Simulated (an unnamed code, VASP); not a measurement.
## SiC: VASP beside the unnamed code

```
CELL_PARAMETERS angstrom
-0.01764 2.17805 2.17805
2.17805 -0.01764 2.17805
2.16041 2.16041 0.00000
ATOMIC_POSITIONS crystal
Si 0.99928 0.99928 0.00072
C 0.25072 0.25072 0.24928
```

Change from the starting cell: shear_xy strain -1.6%.

Alike in both runs: task single point; functional HSE06; k mesh 8 × 8 × 8; no spin polarisation.

|  | VASP | unnamed code |
| --- | --- | --- |
| version | VASP 6.6.1 | unnamed code |
| potentials or method | VASP PAW PBE potentials, release 64 (Si, C) | plane waves, PAW |
| plane-wave cutoff (eV) | 520 | 420 |
| occupations | gaussian, width 0.01 eV | fixed |
| valence electrons in the cell | 8 | 8 |

```tsv
	VASP	unnamed code	unnamed code less VASP
gap on the k mesh at the Fermi level (eV)	2.14	2.14	-0.003
pressure (GPa)	-1.5	-1.1	+0.38
traceless stress, the component that is largest in VASP (GPa)	4.22	4.20	-0.017
rms of the force components (eV/Å)	0.003	0.003	+0.0008
```

Atom by atom the forces differ by 0.001 eV/Å (rms over components). The unnamed code's warnings: stress exchange threshold loose, stress scf threshold loose.
